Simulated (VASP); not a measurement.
# SiC: relaxation of the atoms with r2SCAN

The system is SiC.

```
Si C
1.0
     3.07530    0.00000    0.00000
    -1.53765    2.66329    0.00000
     0.00000    0.00000    4.84641
Si C
2 2
Direct
  0.33333 0.66667 0.49850
  0.66667 0.33333 0.99850
  0.33333 0.66667 0.87650
  0.66667 0.33333 0.37650
```

This cell differs from its parent crystal: strain along c alone, the other axes held: -4.0 %.

```json
{
 "Program": "VASP 6.6.1",
 "Task": "relaxation of the atoms",
 "Functional": "r2SCAN",
 "Potentials or basis": "VASP PAW PBE potentials, release 64 (Si, C)",
 "Cutoff": "520 eV",
 "k mesh": "12 × 12 × 6",
 "Occupations": "gaussian, width 0.02 eV",
 "Spin": "no spin polarisation",
 "Dipole correction": "no",
 "Further INCAR settings": "ALGO = Normal; EDIFF = 1e-06; IBRION = 2; EDIFFG = -0.008; NSW = 60"
}
```

```yaml
Energy_gained_by_relaxing: 1.1 meV/atom
Ionic_steps: 3
Pressure_after_relaxing: 9.8 GPa
Band_gap_on_the_k_mesh: 2.63 eV (least direct gap 4.22 eV)
```

Stress tensor (GPa, compression positive):
```
 2.32  0.00  0.00
 0.00  2.32  0.00
 0.00  0.00 24.61
```

Step by step:
```csv
step,energy change (eV),largest force (eV/Å),pressure (GPa)
1,0.0000,0.3135,9.98
2,0.0007,0.3223,9.56
3,-0.0044,0.0004,9.75
```

Final structure:
```cif
data_structure
_symmetry_space_group_name_H-M 'P 1'
_symmetry_Int_Tables_number 1
_cell_length_a 3.0753
_cell_length_b 3.0753
_cell_length_c 4.8464
_cell_angle_alpha 90.000
_cell_angle_beta 90.000
_cell_angle_gamma 120.000
_cell_volume 39.69
loop_
_atom_site_label
_atom_site_type_symbol
_atom_site_fract_x
_atom_site_fract_y
_atom_site_fract_z
_atom_site_occupancy
Si1 Si 0.33333 0.66667 0.49701 1
Si2 Si 0.66667 0.33333 0.99701 1
C1 C 0.33333 0.66667 0.87799 1
C2 C 0.66667 0.33333 0.37799 1
```

Levels at points of the mesh, in eV from the valence-band top:
```csv
k point,band 5,band 6,band 7,band 8,band 9,band 10,band 11,band 12
"(0.00, 0.00, 0.00)",-1.92,-0.31,-0.31,0.00,4.85,6.89,6.89,7.42
"(0.50, 0.00, 0.00)",-5.94,-4.02,-3.62,-1.46,2.76,4.86,7.54,7.56
"(0.00, 0.00, 0.50)",-1.18,-1.18,-1.18,-1.18,6.17,6.17,7.60,7.60
"(0.50, 0.00, 0.50)",-2.98,-2.98,-2.42,-2.42,3.72,3.72,5.96,5.96
```

Run time: 3.2 min on 1 thread of Intel(R) Xeon(R) Platinum 8259CL CPU @ 2.50GHz (Skylake/Cascade Lake), on a shared host, peak memory 0.17 GiB.

Caveat: the cell differs from its parent crystal (strain along c alone, the other axes held: -4.0 %); the PAW data sets were made with another functional, which shifts forces and pressure a little. A k mesh can miss the band edges.
